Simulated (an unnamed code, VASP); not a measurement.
# One calculation of MoS2, two programs

The input INCAR:

```
PREC = Accurate
ENCUT = 520
EDIFF = 1E-6
ISMEAR = 0
SIGMA = 0.05
LREAL = False
LASPH = True
NELM = 80
ALGO = Normal
ISIF = 2
LWAVE = False
LCHARG = False
GGA = PE
IVDW = 12
NBANDS = 35
```

The input KPOINTS:

```
regular mesh
0
Gamma
  12 12 4
```

File POSCAR:

```
MoS2
1.0
    3.1808000000      0.0000000000      0.0000000000
   -1.5904000000      2.7546536043      0.0000000000
    0.0000000000      0.0000000000     12.3135000000
Mo S
2 4
Direct
    0.6666666667      0.3333333333      0.2501439769
    0.3333333333      0.6666666667      0.7498560231
    0.3333333333      0.6666666667      0.3795985159
    0.6666666667      0.3333333333      0.8793132861
    0.3333333333      0.6666666667      0.1206867139
    0.6666666667      0.3333333333      0.6204014841
```

Input for the unnamed code:

```yaml
crystal:
  lattice:
    - [3.1808, 0.0, 0.0]
    - [-1.5904, 2.7546536043, 0.0]
    - [0.0, 0.0, 12.3135]
  atoms:
    - { symbol: Mo, position: [0.6666666667, 0.3333333333, 0.2501439769] }
    - { symbol: Mo, position: [0.3333333333, 0.6666666667, 0.7498560231] }
    - { symbol: S, position: [0.3333333333, 0.6666666667, 0.3795985159] }
    - { symbol: S, position: [0.6666666667, 0.3333333333, 0.8793132861] }
    - { symbol: S, position: [0.3333333333, 0.6666666667, 0.1206867139] }
    - { symbol: S, position: [0.6666666667, 0.3333333333, 0.6204014841] }
basis:
  ecutwfc: 420
kpoints:
  mp_grid: { grid: [12, 12, 4] }
hamiltonian:
  xc: pbe
  pseudopotentials: { kind: paw, paw: { folder: soft_1 } }
  dispersion: d3bj
scf:
  occupations: { method: gaussian, width: 0.05 }
output:
  forces: true
  stress: true
  eigenvalues: true
```

Alike in both runs: task single point; functional PBE; dispersion D3(BJ); k mesh 12 × 12 × 4; occupations gaussian, width 0.05 eV; no spin polarisation.

```csv
,VASP,unnamed code
version,VASP 6.6.1,unnamed code
potentials or method,"VASP PAW PBE potentials, release 64 (Mo_sv, S)","scalar-relativistic, plane waves, PAW"
plane-wave cutoff (eV),520,420
valence electrons in the cell,52,52
```

```csv
,VASP,unnamed code,unnamed code less VASP
gap on the k mesh at the Fermi level (eV),0.86,0.85,-0.014
least direct gap on the mesh (eV),1.66,1.65,-0.004
pressure (GPa),-5.6,-5.5,+0.13
"traceless stress, the component that is largest in VASP (GPa)",-1.44,-1.40,+0.034
rms of the force components (eV/Å),0.318,0.313,-0.0049
```

Atom by atom the forces differ by 0.005 eV/Å (rms over components).

Run times:

|  | unnamed code | VASP |
| --- | --- | --- |
| wall time | 4 s | not given |
| run on | 4 threads | 1 core |
| processor | Arm Neoverse V1 | virtual AMD Turin |
| launch command | `dft run input.yaml --threads 4 --pin off --max-ram 8192MiB --backend cpu --events-out ev --progress --plain --runs-dir out` | `mpirun -np 1 vasp_std > vasp.out` |

Each time is that of a single run on a host shared with other jobs, which can slow it. A time includes anything else that the run computed. The unnamed code was a development build. These times show the scale of the cost.
